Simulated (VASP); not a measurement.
# Si31C33 (a cell with a defect) in VASP: notebook, part 2 of 2

VASP 6.6.1.

### 3 Single point, PBEsol

Contents of INCAR:

```
PREC     = Accurate       # precision mode
ENCUT    = 520            # plane-wave cutoff, eV
EDIFF    = 1E-6           # SCF threshold, eV
ISMEAR   = -1             # smearing method
SIGMA    = 0.05           # smearing width, eV
LREAL    = Auto         
LASPH    = True           # aspherical terms in the spheres
NELM     = 100            # most SCF steps
ALGO     = Normal         # electronic algorithm
ISIF     = 2              # what is computed and relaxed
LWAVE    = False          # write WAVECAR
LCHARG   = False          # write CHGCAR
GGA      = PS             # functional
NBANDS   = 166            # bands
NELECT   = 258.0        
ISYM     = 0
```

Contents of KPOINTS:

```
Automatic mesh
0
Gamma
  1 1 1
  0.25 0.25 0.25
```

Contents of POSCAR:

```
Si31C33
1.0
    8.7137060000      0.0000000000      0.0000000000
    0.0000000000      8.7137060000      0.0000000000
    0.0000000000      0.0000000000      8.7137060000
Si C
31 33
Direct
    0.9987240000      0.9992360000      0.9990360000
    0.9984110000      0.9989240000      0.4991030000
    0.9984110000      0.4993420000      0.9987340000
    0.9987520000      0.4994210000      0.4992420000
    0.4987790000      0.9989060000      0.9987030000
    0.4989270000      0.9992520000      0.4992300000
    0.4989380000      0.4994320000      0.9990730000
    0.2509480000      0.2514900000      0.9980960000
    0.2542240000      0.2547730000      0.4979040000
    0.2511940000      0.7510410000      0.9990360000
    0.2552350000      0.7470950000      0.5000300000
    0.7504710000      0.2517150000      0.9990660000
    0.7465030000      0.2558250000      0.5000350000
    0.7502560000      0.7508040000      0.9985850000
    0.7467430000      0.7472700000      0.4973530000
    0.2509390000      0.9983680000      0.2512410000
    0.2511910000      0.9993170000      0.7507850000
    0.2541950000      0.4981390000      0.2545140000
    0.2552330000      0.5003000000      0.7468610000
    0.7504890000      0.9993120000      0.2514720000
    0.7502620000      0.9988410000      0.7505560000
    0.7465620000      0.5002810000      0.2555510000
    0.7467460000      0.4975820000      0.7470420000
    0.9977850000      0.2514850000      0.2512430000
    0.9987630000      0.2517290000      0.7507690000
    0.9987480000      0.7510340000      0.2514840000
    0.9982720000      0.7508010000      0.7505380000
    0.4975710000      0.2547580000      0.2545200000
    0.4997150000      0.2558300000      0.7468160000
    0.4996910000      0.7470930000      0.2555940000
    0.4970370000      0.7472720000      0.7470370000
    0.4991890000      0.4996770000      0.4994300000
    0.1250000000      0.1255200000      0.1253090000
    0.1271850000      0.1277360000      0.6252010000
    0.1272010000      0.6254070000      0.1275030000
    0.1250920000      0.6255520000      0.6253500000
    0.6249030000      0.1277220000      0.1274940000
    0.6250340000      0.1256000000      0.6253510000
    0.6250440000      0.6255600000      0.1253900000
    0.6107270000      0.6112320000      0.6110470000
    0.3748420000      0.3753670000      0.1251170000
    0.3898520000      0.3903650000      0.6105150000
    0.3756360000      0.8732940000      0.1273450000
    0.3750410000      0.8758400000      0.6253930000
    0.8727590000      0.3761680000      0.1273460000
    0.8753200000      0.3755890000      0.6253990000
    0.8749180000      0.8754340000      0.1253670000
    0.8728490000      0.8734020000      0.6249030000
    0.3748440000      0.1253340000      0.3751370000
    0.3755950000      0.1276080000      0.8730640000
    0.3898150000      0.6107160000      0.3901470000
    0.3750570000      0.6255790000      0.8756350000
    0.8727460000      0.1276030000      0.3759240000
    0.8749040000      0.1255960000      0.8752170000
    0.8753340000      0.6256020000      0.3753640000
    0.8728580000      0.6251380000      0.8731640000
    0.1248140000      0.3753820000      0.3751580000
    0.1270130000      0.3761680000      0.8730790000
    0.1270240000      0.8733010000      0.3759480000
    0.1250360000      0.8754350000      0.8752100000
    0.6102320000      0.3903560000      0.3901540000
    0.6250800000      0.3755810000      0.8756250000
    0.6250910000      0.8758410000      0.3753670000
    0.6245800000      0.8733960000      0.8731690000
```

Potentials or basis: VASP PAW PBE potentials, release 64 (Si, C).

The run is started by

```bash
$ cat potpaw_PBE.64/Si/POTCAR potpaw_PBE.64/C/POTCAR > POTCAR
$ mpirun -np 1 vasp_std > vasp.out
```

Run time: 12 min. Hardware: 1 thread of Intel Xeon Platinum 8488C (Sapphire Rapids), shared host; peak memory 0.8 GiB.

The run converged. Its results:

```
Free energy   : -489.6427 eV
Largest force : 0.325 eV/Å
```

Forces on the atoms (eV/Å):
```
Si   0.159  0.164  0.159
Si   0.183  0.193  0.181
Si   0.185  0.180  0.184
Si   0.200  0.147  0.141
Si   0.182  0.194  0.186
Si   0.142  0.203  0.142
Si   0.142  0.145  0.199
Si  -0.076 -0.070  0.256
Si  -0.006 -0.011  0.144
Si  -0.097 -0.086  0.228
Si  -0.137 -0.064  0.226
Si  -0.080 -0.096  0.222
Si  -0.054 -0.147  0.228
Si  -0.068 -0.068  0.208
Si  -0.049 -0.052  0.252
Si  -0.071  0.245 -0.069
Si  -0.100  0.220 -0.081
Si  -0.003  0.141 -0.006
Si  -0.135  0.216 -0.061
Si  -0.083  0.219 -0.093
Si  -0.068  0.202 -0.063
Si  -0.063  0.222 -0.137
Si  -0.051  0.249 -0.048
Si   0.257 -0.071 -0.070
Si   0.221 -0.098 -0.077
Si   0.226 -0.085 -0.094
Si   0.207 -0.068 -0.063
Si   0.151 -0.009 -0.008
Si   0.227 -0.146 -0.055
Si   0.231 -0.064 -0.145
Si   0.252 -0.054 -0.047
C    0.125  0.133  0.140
C   -0.042 -0.034 -0.040
C   -0.072 -0.075 -0.031
C   -0.076 -0.023 -0.076
C   -0.021 -0.040 -0.047
C   -0.032 -0.073 -0.073
C   -0.048 -0.014 -0.047
C   -0.049 -0.041 -0.013
C    0.003  0.007 -0.001
C   -0.042 -0.038 -0.075
C   -0.098 -0.089 -0.153
C   -0.072 -0.066 -0.024
C   -0.057 -0.077 -0.066
C   -0.069 -0.068 -0.024
C   -0.084 -0.059 -0.069
C   -0.065 -0.058 -0.060
C   -0.065 -0.068 -0.083
C   -0.042 -0.075 -0.036
C   -0.061 -0.028 -0.070
C   -0.091 -0.147 -0.094
C   -0.057 -0.059 -0.080
C   -0.068 -0.025 -0.065
C   -0.059 -0.059 -0.060
C   -0.081 -0.063 -0.055
C   -0.066 -0.085 -0.066
C   -0.079 -0.041 -0.043
C   -0.020 -0.065 -0.068
C   -0.018 -0.065 -0.073
C   -0.057 -0.057 -0.062
C   -0.155 -0.088 -0.101
C   -0.065 -0.059 -0.086
C   -0.067 -0.081 -0.063
C   -0.077 -0.067 -0.072
```

Levels at points of the mesh, in eV from the Fermi level:
```tsv
k point	band 126	band 127	band 128	band 129	band 130	band 131	band 132	band 133
(0.25, 0.25, 0.25)	-2.63	-2.27	-2.27	-0.10	0.12	0.12	1.17	1.33
```

Caveat: the cell carries a net charge on a neutralising background, which shifts energy and pressure; the cell is charged against a uniform background, so pressure and absolute levels hang on convention; the PAW data sets were made with another functional, which shifts forces and pressure a little.
